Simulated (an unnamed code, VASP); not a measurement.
# Two plane-wave programs on SiO2

```
CELL_PARAMETERS angstrom
4.94144 0.00176 0.02176
-2.46920 4.39697 -0.04301
0.02383 -0.04062 5.62265
ATOMIC_POSITIONS crystal
Si 0.01572 0.49104 0.33709
Si 0.53061 0.50174 0.68103
Si 0.51100 0.98586 0.99960
O 0.60350 0.78951 0.82796
O 0.80086 0.56688 0.50594
O 0.78343 0.20769 0.16903
O 0.39383 0.18807 0.83674
O 0.20890 0.43241 0.48469
O 0.22118 0.80808 0.16663
```

Change from the starting cell: kmesh displaced: [2, 2, 1] Gamma-centred.

Alike in both runs: task single point; functional PBE; k mesh 2 × 2 × 1; occupations gaussian, width 0.02 eV; no spin polarisation.

|  | VASP | unnamed code |
| --- | --- | --- |
| version | VASP 6.6.1 | unnamed code |
| potentials or method | VASP PAW PBE potentials, release 64 (Si, O), cutoff 520 eV | scalar-relativistic, plane waves, PAW |
| valence electrons in the cell | 48 | 48 |

VASP gave:

```
gap on the k mesh at the Fermi level (eV)                     : 5.37
least direct gap on the mesh (eV)                             : 5.49
pressure (GPa)                                                : 11.0
traceless stress, the component that is largest in VASP (GPa) : 7.82
rms of the force components (eV/Å)                            : 3.744
```

Q: What did the unnamed code give for the same quantities?

A: gap on the k mesh at the Fermi level (eV): 5.37; least direct gap on the mesh (eV): 5.49; pressure (GPa): 11.0; traceless stress, the component that is largest in VASP (GPa): 7.93; rms of the force components (eV/Å): 3.768.

Atom by atom the forces differ by 0.044 eV/Å (rms over components).

The k mesh is coarse, so the values compare programs but aren't converged.

Cost of the runs:

- unnamed code: 1 s of wall time on 2 threads of an Intel Xeon Platinum 8259CL (Skylake/Cascade Lake), started by `dft run input.yaml --threads 2 --pin off --max-ram 5120MiB --backend cpu --events-out ev --progress --plain --runs-dir out`.

Each run was timed once on a shared host, so it is rough. A time includes anything else that the run computed. The unnamed code was a development build.
